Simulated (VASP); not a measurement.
Ta2H:

```xyz
3
Lattice="3.3782 0.0000 0.0000 0.0000 3.3782 0.0000 0.0000 0.0000 3.4344" Properties=species:S:1:pos:R:3 pbc="T T T"
Ta    1.6891    0.0000    2.5430
Ta    0.0000    1.6891    0.8914
H     0.0000    0.0000    0.0000
```

Base run:

- Program: VASP 6.6.1
- Functional: r2SCAN
- Potentials or basis: VASP PAW PBE potentials, release 64 (Ta_pv, H)
- Cutoff: 520 eV
- k mesh: 14 × 14 × 14
- Occupations: gaussian, width 0.1 eV
- Spin: no spin polarisation

Its results: band gap on the k mesh zero (an odd number of electrons rules out a gap without spin polarisation); pressure -2.3 GPa; largest force 0.058 eV/Å.

**Question.** The run is repeated on the same cell with these changes: functional from r2SCAN to PBEsol. What comes out?

**Answer.** Band gap on the k mesh zero (an odd number of electrons rules out a gap without spin polarisation); pressure -6.2 GPa; largest force 0.035 eV/Å.

Caveats: the PAW data sets were made with another functional, which shifts forces and pressure a little; spin-orbit coupling is left out, which moves the levels of the heavy elements; the cell stands under tension (at least some runs).

Wall time of the runs with 3 atoms in the input: PBEsol single point, 3.6 min; r2SCAN single point, 14 min. They ran on one MPI rank of Intel Xeon Platinum 8375C (Ice Lake). Launch command: `mpirun -np 1 vasp_std > vasp.out`. The times give a sense of scale, and aren't a controlled comparison. The hosts were shared with other jobs.
